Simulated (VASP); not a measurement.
# Si7Ge (Cmm2) in VASP: further runs, part 2 of 2

VASP 6.6.1. Earlier steps stand in the parts before.

## Step 4: Single point, r2SCAN (all Si atoms moved -0.300 Å, as atom 1 along Cartesian [0 0 1])

File POSCAR:

```
Si7Ge
1.0
    5.4679684317      0.0000000000      0.0000000000
    0.0000000000      5.4679684317      0.0000000000
    0.0000000000      0.0000000000      5.4679684317
Si Ge
7 1
Direct
    0.2524307582      0.2524307582      0.1975657743
    0.0000000000      0.5000000000      0.4451350161
    0.5000000000      0.5000000000     -0.0548649839
    0.5000000000      0.0000000000      0.4451350161
    0.7475692418      0.2524307582      0.6927042579
    0.7475692418      0.7475692418      0.1975657743
    0.2524307582      0.7475692418      0.6927042579
    0.0000000000      0.0000000000      0.0000000000
```

File INCAR.step1:

```
PREC = Accurate ; ENCUT = 520
ISMEAR = 0 ; SIGMA = 0.05
LREAL = False ; LASPH = True
NELM = 80 ; NBANDS = 31
GGA = PE ; ALGO = Normal
EDIFF = 1E-4 ; LWAVE = True
LCHARG = False
```

File INCAR.step2:

```
PREC = Accurate ; ENCUT = 520
EDIFF = 1E-6 ; ISMEAR = 0
SIGMA = 0.05 ; LREAL = False
LASPH = True ; NELM = 80
ALGO = Normal ; ISIF = 2
LWAVE = False ; LCHARG = False
METAGGA = R2SCAN ; LMIXTAU = True
NBANDS = 31 ; ISTART = 1
```

File KPOINTS:

```
regular mesh
0
Gamma
  6 6 6
```

Started as:

```sh
> cat potpaw_PBE.64/Si/POTCAR potpaw_PBE.64/Ge_d/POTCAR > POTCAR
> cp INCAR.step1 INCAR
> mpirun -np 1 vasp_std > vasp.out
> cp INCAR.step2 INCAR
> mpirun -np 1 vasp_std > vasp.out
```

Wall time 17 min (1 thread of Intel Xeon 8259CL, shared host); peak memory 0.4 GiB.

Results (log left out):

```
Free energy            : -74.6830 eV
Pressure               : 0.7 GPa
Largest force          : 3.737 eV/Å
Band gap on the k mesh : 0.33 eV
```

Forces in eV/Å, atoms in the order of the input:
```
Si   0.981  0.981  1.041
Si   0.000  0.000  0.283
Si   0.000  0.000 -0.492
Si   0.000  0.000  0.283
Si   0.470 -0.470  0.791
Si  -0.981 -0.981  1.041
Si  -0.470  0.470  0.791
Ge   0.000  0.000 -3.737
```

Stress tensor (GPa, compression positive):
```
 1.19  3.00  0.00
 3.00  1.19  0.00
 0.00  0.00 -0.42
```

Levels at points of the mesh, in eV from the valence-band top:
```csv
k point,band 17,band 18,band 19,band 20,band 21,band 22,band 23,band 24,band 25,band 26
"(0.00, 0.00, 0.00)",-3.23,-3.08,-0.61,-0.31,0.00,0.33,0.51,0.60,0.81,0.89
"(0.50, 0.00, 0.00)",-3.87,-2.34,-2.33,-2.08,-2.03,0.94,1.10,3.02,3.05,4.00
"(0.00, 0.00, 0.50)",-3.72,-2.71,-2.51,-2.18,-1.76,0.87,1.11,3.06,3.34,4.15
"(0.50, 0.50, 0.00)",-3.98,-2.14,-1.85,-1.69,-1.16,2.08,2.27,2.34,2.92,4.51
"(0.00, 0.50, 0.50)",-4.05,-1.86,-1.83,-1.52,-1.35,2.27,2.30,2.35,2.49,4.62
"(0.50, 0.50, 0.50)",-1.64,-1.60,-1.59,-1.24,-0.82,1.07,1.47,1.47,1.57,2.89
```

Caveat: the cell differs from its parent crystal (all Si atoms moved -0.300 Å, as atom 1 along Cartesian [0 0 1]); the PAW data sets were made with another functional, which shifts forces and pressure a little.

## Step 5: Single point, r2SCAN (all Si atoms moved +0.225 Å, as atom 1 along Cartesian [0 0 1])

File POSCAR:

```
Si7Ge
1.0
    5.4679684317      0.0000000000      0.0000000000
    0.0000000000      5.4679684317      0.0000000000
    0.0000000000      0.0000000000      5.4679684317
Si Ge
7 1
Direct
    0.2524307582      0.2524307582      0.2935794961
    0.0000000000      0.5000000000      0.5411487379
    0.5000000000      0.5000000000      0.0411487379
    0.5000000000      0.0000000000      0.5411487379
    0.7475692418      0.2524307582      0.7887179797
    0.7475692418      0.7475692418      0.2935794961
    0.2524307582      0.7475692418      0.7887179797
    0.0000000000      0.0000000000      0.0000000000
```

File INCAR.step1:

```
PREC = Accurate
ENCUT = 520
ISMEAR = 0
SIGMA = 0.05
LREAL = F
LASPH = T
NELM = 100
NBANDS = 31
GGA = PE
ALGO = Normal
EDIFF = 1E-4
LWAVE = T
LCHARG = F
```

File INCAR.step2:

```
PREC = Accurate
ENCUT = 520
EDIFF = 1E-7
ISMEAR = 0
SIGMA = 0.05
LREAL = F
LASPH = T
NELM = 100
ALGO = Normal
ISIF = 2
LWAVE = F
LCHARG = T
METAGGA = R2SCAN
LMIXTAU = T
LELF = T
LVHAR = T
NBANDS = 31
ISTART = 1
```

File KPOINTS:

```
Automatic mesh
0
Gamma
  6 6 6
```

Started as:

```sh
> cat potpaw_PBE.64/Si/POTCAR potpaw_PBE.64/Ge_d/POTCAR > POTCAR
> cp INCAR.step1 INCAR
> mpirun -np 1 vasp_std > vasp.out
> cp INCAR.step2 INCAR
> mpirun -np 1 vasp_std > vasp.out
```

Wall time 20 min (1 thread of Intel Xeon 8259CL, shared host); peak memory 0.4 GiB.

Results (log left out):

- Free energy: -74.9316 eV
- Pressure: 0.3 GPa
- Largest force: 2.879 eV/Å
- Band gap on the k mesh: 0.36 eV

Forces in eV/Å, atoms in the order of the input:
```
Si  -0.390 -0.390 -0.629
Si   0.000  0.000 -0.214
Si   0.000  0.000  0.377
Si   0.000  0.000 -0.214
Si  -0.690  0.690 -0.784
Si   0.390  0.390 -0.629
Si   0.690 -0.690 -0.784
Ge   0.000  0.000  2.879
```

Stress tensor (GPa, compression positive):
```
 0.61 -2.20  0.00
-2.20  0.61  0.00
 0.00  0.00 -0.31
```

Levels at points of the mesh, in eV from the valence-band top:
```csv
k point,band 19,band 20,band 21,band 22,band 23,band 24
"(0.00, 0.00, 0.00)",-0.50,-0.26,0.00,0.36,0.56,0.66
"(0.50, 0.00, 0.00)",-2.30,-2.10,-2.07,0.98,1.14,3.11
"(0.00, 0.00, 0.50)",-2.43,-2.18,-1.84,0.94,1.15,3.11
"(0.50, 0.50, 0.00)",-1.81,-1.66,-1.24,2.21,2.32,2.38
"(0.00, 0.50, 0.50)",-1.79,-1.54,-1.41,2.33,2.36,2.40
"(0.50, 0.50, 0.50)",-1.57,-1.28,-0.93,1.10,1.53,1.53
```

Caveat: the cell differs from its parent crystal (all Si atoms moved +0.225 Å, as atom 1 along Cartesian [0 0 1]); the PAW data sets were made with another functional, which shifts forces and pressure a little.

## Step 6: Overview

| cell | gap on the mesh (eV) | pressure (GPa) | largest force (eV/Å) |
| --- | --- | --- | --- |
| as given, atomic positions A | 0.34 | 0.5 | 3.32 |
| as given, atomic positions B | 0.39 | 0.2 | 2.42 |
| as given, atomic positions C | 0.33 | 0.7 | 3.74 |
| as given, atomic positions D | 0.36 | 0.3 | 2.88 |

Alike in all rows: task single point; level r2SCAN; potentials or basis VASP PAW PBE potentials, release 64 (Si, Ge_d); no spin polarisation; k mesh 6 × 6 × 6; cutoff (eV) 520; smearing gaussian 0.05 eV.

Caveats: the PAW data sets were made with another functional, which shifts forces and pressure a little.

Total energies depend on the potentials used, so only differences within one code and one set of settings carry meaning.
